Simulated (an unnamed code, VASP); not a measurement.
**In: VASP beside the unnamed code**

```
CELL_PARAMETERS angstrom
-1.60199 1.62820 2.47557
1.62820 -1.60199 2.47557
1.52605 1.52605 -2.45834
ATOMIC_POSITIONS crystal
In 0.00000 0.00000 0.00000
```

Alike in both runs: task single point; functional LDA; k mesh 12 × 12 × 14; occupations methfessel-paxton of order 1, width 0.03 eV; no spin polarisation.

|  | VASP | unnamed code |
| --- | --- | --- |
| version | VASP 6.6.1 | unnamed code |
| potentials or method | VASP PAW LDA potentials, release 64 (In_d), cutoff 520 eV | plane waves (420 eV) with PAW, scalar-relativistic |
| valence electrons in the cell | 13 | 13 |

The unnamed code gave:

```
pressure (GPa)                                                : -0.1
traceless stress, the component that is largest in VASP (GPa) : 0.32
```

Question: What did VASP give for the same quantities?

Answer: Pressure (GPa): 0.0; traceless stress, the component that is largest in VASP (GPa): 0.30.

LDA's correlation is that of Perdew and Zunger in VASP and of Perdew and Wang (1992) in the unnamed code.

Time and hardware:

- unnamed code: 4.3 s of wall time on 2 threads of an Arm Neoverse V1, started by `dft run input.yaml --threads 2 --pin off --max-ram 5120MiB --backend cpu --events-out ev --progress --plain --runs-dir out`.

Each time is that of a single run on a host shared with other jobs, which can slow it. A run may also have computed things that aren't shown. The unnamed code was a development build. These times show the scale of the cost.
